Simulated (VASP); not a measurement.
A run of VASP 6.6.1 is set up as follows.

File INCAR:

```
SYSTEM = MgAu
PREC = Accurate
ENCUT = 520
EDIFF = 1E-6
ISMEAR = -1
SIGMA = 0.05
LREAL = .FALSE.
LASPH = .TRUE.
NELM = 100
ALGO = Normal
ISIF = 2
LWAVE = .FALSE.
LCHARG = .TRUE.
GGA = PS
LELF = .TRUE.
LVHAR = .TRUE.
NBANDS = 14
```

Contents of KPOINTS:

```
Automatic mesh
0
G
  9 9 9
  0 0 0
```

Contents of POSCAR:

```
MgAu
1.0
    3.2590000000      0.0000000000      0.0000000000
    0.0000000000      3.2590000000      0.0000000000
    0.0000000000      0.0000000000      3.2590000000
Mg Au
1 1
Direct
    0.5250000000      0.5250000000      0.5250000000
   -0.0250000000     -0.0250000000     -0.0250000000
```

Potentials or basis: VASP PAW PBE potentials, release 64 (Mg, Au).

The run is started by

```console
$ cat potpaw_PBE.64/Mg/POTCAR potpaw_PBE.64/Au/POTCAR > POTCAR
$ mpirun -np 1 vasp_std > vasp.out
```

Problem. Predict the pressure.

Solution. 2.3 GPa.

Problem. What does it give for the largest force?

Solution. 1.126 eV/Å.

Stress tensor (GPa, compression positive):
```
2.28 1.76 1.76
1.76 2.28 1.76
1.76 1.76 2.28
```

Caveat: the cell differs from its parent crystal (shortest bond scaled by 1.1); the PAW data sets were made with another functional, which shifts forces and pressure a little.

Run time: the PBEsol single point behind this (2 atoms in its input) took 27 s of wall time on one MPI rank of Intel Xeon Platinum 8375C (Ice Lake). The host was shared with other jobs.
